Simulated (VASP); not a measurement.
# CaCu2S2 in VASP: notebook, part 2 of 2

VASP 6.6.1. The steps go on from the part before.

## (3) Single point, PBEsol+D3(BJ)+U

INCAR

```
SYSTEM = CaCu2S2
  PREC = Accurate
  ENCUT = 520
  EDIFF = 1E-6
  ISMEAR = 1
  SIGMA = 0.1
  LREAL = .FALSE.
  LASPH = .TRUE.
  NELM = 150
  ALGO = Normal
  ISIF = 2
  LWAVE = .FALSE.
  LCHARG = .FALSE.
  LMAXMIX = 4
  LDAU = .TRUE.
  LDAUTYPE = 2
  LDAUL = -1 2 -1
  LDAUU = 0 3 0
  LDAUJ = 0 0 0
  LDAUPRINT = 1
  GGA = PS
  IVDW = 12
  ISYM = 0
  NBANDS = 30
```

KPOINTS

```
Automatic mesh
0
Gamma
  6 6 4
  0.5 0.5 0.5
```

POSCAR

```
CaCu2S2
1.0
    3.9400000000      0.0000000000      0.0000000000
   -1.9700000000      3.4121400900      0.0000000000
    0.0000000000      0.0000000000      6.5230000000
Ca Cu S
1 2 2
Direct
    0.0000000000      0.0000000000      0.0000000000
    0.3333333333      0.6666666667      0.3764900000
    0.6666666667      0.3333333333      0.6235100000
    0.3333333333      0.6666666667      0.7463000000
    0.6666666667      0.3333333333      0.2537000000
```

Potentials or basis: VASP PAW PBE potentials, release 64 (Ca_sv, Cu, S).

Command:

```sh
> cat potpaw_PBE.64/Ca_sv/POTCAR potpaw_PBE.64/Cu/POTCAR potpaw_PBE.64/S/POTCAR > POTCAR
> mpirun -np 1 vasp_std > vasp.out
```

OUTCAR:

```text
SYSTEM = CaCu2S2
   PREC = Accurate
   ENCUT = 520
   EDIFF = 1E-6
   ISMEAR = 1
   LREAL = .FALSE.
   LASPH = .TRUE.
   NELM = 150
   ISIF = 2
   GGA = PS
   IVDW = 12
   ISYM = 0
 IVDW          = 12

 ion  position               nearest neighbor table
   1  0.000  0.000  0.000-   4 2.81   5 2.81   5 2.81   4 2.81   5 2.81   4 2.81
   2  0.333  0.667  0.376-   5 2.41   5 2.41   5 2.41   4 2.41   3 2.79   3 2.79   3 2.79
   3  0.667  0.333  0.624-   4 2.41   4 2.41   4 2.41   5 2.41   2 2.79   2 2.79   2 2.79
   4  0.333  0.667  0.746-   3 2.41   3 2.41   3 2.41   2 2.41   1 2.81   1 2.81   1 2.81
   5  0.667  0.333  0.254-   2 2.41   2 2.41   2 2.41   3 2.41   1 2.81   1 2.81   1 2.81

IMPORTANT INFORMATION: All symmetrisations will be switched off!
NOSYMM: (Re-)initialisation of all symmetry stuff for point group C_1.

----------------------------------------------------------------------------------------

                                     Primitive cell

  volume of cell :      87.6941

  direct lattice vectors                    reciprocal lattice vectors
     3.940000000  0.000000000  0.000000000     0.253807107  0.146535601  0.000000000
    -1.970000000  3.412140090  0.000000000     0.000000000  0.293071203  0.000000000
     0.000000000  0.000000000  6.523000000     0.000000000  0.000000000  0.153303695

  length of vectors
     3.940000000  3.939999999  6.523000000     0.293071203  0.293071203  0.153303695

  position of ions in fractional coordinates (direct lattice)
     0.000000000  0.000000000  0.000000000
     0.333333333  0.666666667  0.376490000
     0.666666667  0.333333333  0.623510000
     0.333333333  0.666666667  0.746300000
     0.666666667  0.333333333  0.253700000

  ion indices of the primitive-cell ions
   primitive index   ion index
[... 180 lines left out ...]
  o =  0.9364  v =  0.6439 -0.2013 -0.0000 -0.7155  0.1812  0.0000  0.0000  0.0000  0.0000  0.0000      0.0000  0.0000  0.0000  0.0000  0.0000  0.0000  0.0000  0.0000  0.0000  0.0000
  o =  0.9461  v =  0.0000  0.0000  0.0000  0.0000  0.0000  0.1835 -0.6482  0.0000  0.1652 -0.7203      0.0000  0.0000  0.0000  0.0000  0.0000  0.0000  0.0000  0.0000  0.0000  0.0000
  o =  0.9461  v =  0.1835 -0.6482  0.0000  0.1652 -0.7203  0.0000  0.0000  0.0000  0.0000  0.0000      0.0000  0.0000  0.0000  0.0000  0.0000  0.0000  0.0000  0.0000  0.0000  0.0000
  o =  0.9461  v =  0.0000  0.0000  0.0000  0.0000  0.0000 -0.7203 -0.1652 -0.0000 -0.6482 -0.1835      0.0000  0.0000  0.0000  0.0000  0.0000  0.0000  0.0000  0.0000  0.0000  0.0000
  o =  0.9461  v = -0.7203 -0.1652 -0.0000 -0.6482 -0.1835  0.0000  0.0000  0.0000  0.0000  0.0000      0.0000  0.0000  0.0000  0.0000  0.0000  0.0000  0.0000  0.0000  0.0000  0.0000

 number of electron      43.9999978 magnetization

 Free energy of the ion-electron system (eV)
  ---------------------------------------------------
  ext. energy  EPLUGINS =         0.00000000
  ---------------------------------------------------
  free energy    TOTEN  =       -22.55518171 eV

  energy without entropy =      -22.55576228  energy(sigma->0) =      -22.55537524

 E-fermi :   5.0642     XC(G=0): -10.5783

 val. band max:        5.0164532287   @ k =   0.0000  -0.0833   0.1250
 cond. band min:       6.9436601552   @ k =  -0.0833   0.0833   0.1250
 fundamental gap:      1.9272069265
 Fermi energy:         5.0641657419

 k-point     1 :       0.0833    0.0833    0.1250
  band No.  band energies     occupation
      1     -35.0116      2.00000
      2     -16.2024      2.00000
      3     -16.1294      2.00000
      4     -16.1049      2.00000
      5      -8.3294      2.00000
      6      -7.6066      2.00000
[... 781 lines left out ...]
     29      10.8484      0.00000
     30      11.1722      0.00000

 [... further k-points ...]

------------------------ aborting loop because EDIFF is reached ----------------------------------------

 Edisp (eV)   -1.79032

 E8    (eV) :    -1.1578

  FORCE on cell =-STRESS in cart. coord.  units (eV):
  Direction    XX          YY          ZZ          XY          YZ          ZX
  --------------------------------------------------------------------------------------
  -------------------------------------------------------------------------------------
  Total      -4.20968    -4.20971    -4.24277    -0.00004    -0.00000    -0.00000
  in kB     -76.91105   -76.91173   -77.51563    -0.00070    -0.00006    -0.00005
  external pressure =      -77.11 kB  Pullay stress =        0.00 kB

 VOLUME and BASIS-vectors are now :
 -----------------------------------------------------------------------------
  energy-cutoff  :      520.00
  volume of cell :       87.69
      direct lattice vectors                 reciprocal lattice vectors
     3.940000000  0.000000000  0.000000000     0.253807107  0.146535601  0.000000000
    -1.970000000  3.412140090  0.000000000     0.000000000  0.293071203  0.000000000
     0.000000000  0.000000000  6.523000000     0.000000000  0.000000000  0.153303695

 POSITION                                       TOTAL-FORCE (eV/Angst)
 -----------------------------------------------------------------------------------
      0.00000      0.00000      0.00000         0.000000      0.000000     -0.000042
     -0.00000      2.27476      2.45584        -0.000003      0.000003      0.053743
      1.97000      1.13738      4.06716         0.000004     -0.000002     -0.053663
     -0.00000      2.27476      4.86811        -0.000004      0.000001     -0.415584
      1.97000      1.13738      1.65489         0.000004     -0.000002      0.415547
 -----------------------------------------------------------------------------------
    total drift:                               -0.000003     -0.000003     -0.000036

  FREE ENERGIE OF THE ION-ELECTRON SYSTEM (eV)
  ---------------------------------------------------
  free  energy   TOTEN  =       -24.3455050299 eV

  energy  without entropy=      -24.3460855997  energy(sigma->0) =      -24.34569855
```

stdout:

```text
POSCAR found type information on POSCAR CaCuS
 POSCAR found :  3 types and       5 ions
 scaLAPACK will be used
 -----------------------------------------------------------------------------
|                                                                             |
|                                                                             |
|     You enforced a specific xc type in the INCAR file but a different       |
|     I HOPE YOU KNOW WHAT YOU ARE DOING!                                     |
|                                                                             |
 -----------------------------------------------------------------------------

 LDA part: xc-table for (Slater+PW92), standard interpolation
 POSCAR, INCAR and KPOINTS ok, starting setup
 FFT: planning ... GRIDC
 FFT: planning ... GRID_SOFT
 FFT: planning ... GRID
 WAVECAR not read
 entering main loop
```

Run time: 18 min. Hardware: 1 thread of Intel Xeon 8481C, shared host; peak memory 0.62 GiB.

What came out:

| Item | Value |
| --- | --- |
| Free energy | -24.3455 eV |
| Pressure | -7.7 GPa |
| Largest force | 0.416 eV/Å |
| Band gap on the k mesh | 1.93 eV |
| Dispersion energy per atom | -0.358 eV |

Forces in eV/Å, atoms in the order of the input:
```
Ca   0.000  0.000  0.000
Cu   0.000  0.000  0.054
Cu   0.000  0.000 -0.054
S    0.000  0.000 -0.416
S    0.000  0.000  0.416
```

Eigenvalues of the final occupation matrices:
| site | spin | trace | eigenvalues |
| --- | --- | --- | --- |
| site 2 d | 1 | 4.70 | 0.93 0.94 0.94 0.95 0.95 |
| site 2 d | 2 | 4.70 | 0.93 0.94 0.94 0.95 0.95 |
| site 3 d | 1 | 4.70 | 0.93 0.94 0.94 0.95 0.95 |
| site 3 d | 2 | 4.70 | 0.93 0.94 0.94 0.95 0.95 |

Caveat: three body term missing; the cell stands under tension; the PAW data sets were made with another functional, which shifts forces and pressure a little; a shifted mesh leaves out Γ, where band edges can lie. A k mesh can miss the band edges.
